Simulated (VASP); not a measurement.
K3Na: single point with LDA

Crystal: K3Na.

```
CELL_PARAMETERS angstrom
7.16038 0.00000 0.00000
0.00000 7.16038 0.00000
0.00000 0.00000 7.16038
ATOMIC_POSITIONS crystal
Na 0.00000 0.00000 0.00000
K 0.50000 0.00000 0.00000
K 0.00000 0.00000 0.50000
K 0.00000 0.50000 0.00000
```

```yaml
Program: VASP 6.6.1
Task: single point
Functional: LDA
Potentials_or_basis: VASP PAW LDA potentials, release 64 (Na_pv, K_sv)
Cutoff: 500 eV
k_mesh: 3 × 3 × 3
Occupations: fermi-dirac, width 0.1 eV
Spin: no spin polarisation
```

The pressure is 0.0 GPa and the band gap on the k mesh is zero (bands 17 and 18 overlap by 0.86 eV).

Levels at points of the mesh, in eV from the Fermi level:
```csv
k point,band 13,band 14,band 15,band 16,band 17,band 18,band 19,band 20
"(0.00, 0.00, 0.00)",-15.67,-15.67,-15.67,-2.02,0.79,1.11,1.11,1.11
```

Wall time 29 s on 1 thread of Intel(R) Xeon(R) Processor (Emerald Rapids) (shared host), peak memory 0.3 GiB.
